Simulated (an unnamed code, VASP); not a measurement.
Two plane-wave programs on Cs

```
CELL_PARAMETERS angstrom
8.59002 0.00000 0.00000
-4.29501 7.43917 0.00000
0.00000 0.00000 5.14504
ATOMIC_POSITIONS crystal
Cs 0.00000 0.00000 0.00000
Cs 0.33333 0.66667 0.50000
Cs 0.66667 0.33333 0.50000
```

Alike in both runs: functional PBEsol; k mesh 6 × 6 × 10; occupations gaussian, width 0.1 eV; no spin polarisation.

The unnamed code relaxed the structure, and its values are those at the end. VASP's run is a single point on that final structure, the one shown.

```csv
,VASP,unnamed code
version,VASP 6.6.1,unnamed code
potentials or method,"VASP PAW PBE potentials, release 64 (Cs_sv)","scalar-relativistic, plane waves, PAW"
plane-wave cutoff (eV),520,420
valence electrons in the cell,27,27
```

```tsv
	VASP	unnamed code	unnamed code less VASP
gap on the k mesh at the Fermi level (eV)	none	none	-
pressure (GPa)	0.0	0.0	+0.01
```

VASP's potentials were made for PBE, not for PBEsol. A gap of «none» marks a metal or a gap that the smearing closes.

Neither program's run includes spin-orbit coupling.
